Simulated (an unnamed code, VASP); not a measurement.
One calculation of K3HF4, two programs

```
CELL_PARAMETERS angstrom
3.67552 0.00000 0.00000
0.00000 3.67868 0.00000
0.00000 0.00000 10.14879
ATOMIC_POSITIONS crystal
K 0.00000 0.00000 0.70201
K 0.00000 0.00000 0.29799
K 0.50000 0.00000 0.00000
H 0.50000 0.50000 0.50000
F 0.00000 0.50000 0.10801
F 0.50000 0.50000 0.22379
F 0.00000 0.50000 0.89199
F 0.50000 0.50000 0.77621
```

Change from the starting cell: species swapped into the AlCr3B4 type (Pmmm, No. 47).

Alike in both runs: task relaxation of cell and atoms; functional PBE; k mesh 3 × 3 × 2; occupations gaussian, width 0.15 eV; no spin polarisation.

```csv
,VASP,unnamed code
version,VASP 6.6.1,unnamed code
potentials or method,"VASP PAW PBE potentials, release 64 (K_sv, H_h, F_h)","scalar-relativistic, plane waves, PAW"
plane-wave cutoff (eV),1350,420
valence electrons in the cell,56,56
```

```csv
,VASP,unnamed code,unnamed code less VASP
"gap on the k mesh at the Fermi level, each at its own relaxed structure (eV)",4.95,4.86,-0.087
relaxed volume (Å³/atom),17.80,17.82,+0.018
relaxed length of the cell vector where the two differ most in proportion (Å),3.565,3.639,+0.0742
```

The k mesh is coarse, so the values compare programs but aren't converged.

Run times:

- unnamed code: 60 s of wall time on 1 thread of an Intel Xeon Platinum 8259CL (Skylake/Cascade Lake), started by `dft run input.yaml --threads 1 --pin off --max-ram 2560MiB --backend cpu --events-out ev --progress --plain --runs-dir out`.

Each time is that of a single run on a host shared with other jobs, which can slow it. The unnamed code's time covers its whole relaxation, of 16 steps. The unnamed code was a development build. These times show the scale of the cost.
